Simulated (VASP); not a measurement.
Input of a VASP 6.6.1 run:

The input INCAR:

```
SYSTEM = Mn
PREC = Accurate ; ENCUT = 520
EDIFF = 1E-7 ; ISMEAR = 0
SIGMA = 0.1 ; LREAL = .False.
LASPH = .True. ; NELM = 80
ALGO = Fast ; ISIF = 2
LWAVE = .False. ; LCHARG = .False.
GGA = PS ; NBANDS = 62
```

File KPOINTS:

```
regular mesh
0
Gamma
  8 8 8
  0 0 0
```

The input POSCAR:

```
Mn
1.0
    4.3655044313      0.0000000000      0.0000000000
    0.0000000000      4.3655044313      0.0000000000
    0.0000000000      0.0000000000      4.3655044313
Mn
8
Direct
    0.5000000000      0.5000000000      0.5000000000
    0.0000000000      0.0000000000      0.0000000000
    0.2500000000      0.0000000000      0.5000000000
    0.5000000000      0.2500000000      0.0000000000
    0.5000000000      0.7500000000      0.0000000000
    0.7500000000      0.0000000000      0.5000000000
    0.0000000000      0.5000000000      0.7500000000
    0.0000000000      0.5000000000      0.2500000000
```

Potentials or basis: VASP PAW PBE potentials, release 64 (Mn_pv).

The run is started by

```console
$ cat potpaw_PBE.64/Mn_pv/POTCAR > POTCAR
$ mpirun -np 1 vasp_std > vasp.out
```

**Question.** Predict the pressure.

**Answer.** 0.1 GPa.

**Question.** What does it give for the band gap on the k mesh?

**Answer.** Zero (bands 52 and 53 overlap by 0.47 eV).

Caveat: the PAW data sets were made with another functional, which shifts forces and pressure a little; the run has no spin polarisation. Spin polarisation is off, so any magnetic state and its effect on volume and gap are missing.

The PBEsol single point behind this (8 atoms in its input) took 3.9 min of wall time on one MPI rank of AMD EPYC 7R13 (Zen 3). The host was shared with other jobs, which can slow a run.
